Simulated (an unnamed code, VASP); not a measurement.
One calculation of Zr3S2, two programs

```
Zr S
1.0
     3.00780    1.73656    3.60643
    -3.00780    1.73656    3.60643
     0.00000   -3.47311    3.60643
Zr S
3 2
Direct
  0.16184 0.83816 0.50000
  0.50000 0.16184 0.83816
  0.83816 0.50000 0.16184
  0.33496 0.33496 0.33496
  0.66504 0.66504 0.66504
```

Change from the starting cell: strain +0.050 along x and y, +0.050 along z, atoms carried along.

Alike in both runs: task single point; functional PBEsol; k mesh 12 × 12 × 12; occupations gaussian, width 0.15 eV; no spin polarisation.

|  | VASP | unnamed code |
| --- | --- | --- |
| version | VASP 6.6.1 | unnamed code |
| potentials or method | VASP PAW PBE potentials, release 64 (Zr_sv, S) | scalar-relativistic, plane waves, PAW |
| plane-wave cutoff (eV) | 520 | 420 |
| valence electrons in the cell | 48 | 48 |

```tsv
	VASP	unnamed code	unnamed code less VASP
gap on the k mesh at the Fermi level (eV)	none	none	-
pressure (GPa)	-14.0	-14.1	-0.08
traceless stress, the component that is largest in VASP (GPa)	-0.53	-0.58	-0.049
rms of the force components (eV/Å)	0.137	0.139	+0.0020
```

VASP's potentials were made for PBE, not for PBEsol. Atom by atom the forces differ by 0.002 eV/Å (rms over components). A gap of «none» marks a metal or a gap that the smearing closes.

Run times:

- unnamed code: 13 s of wall time on 2 threads of an Intel Xeon 6975P-C (Granite Rapids), started by `dft run input.yaml --threads 2 --pin off --max-ram 5120MiB --backend cpu --events-out ev --progress --plain --runs-dir out`.

Each run was timed once on a shared host, so it is rough. A time includes anything else that the run computed. The unnamed code was a development build.
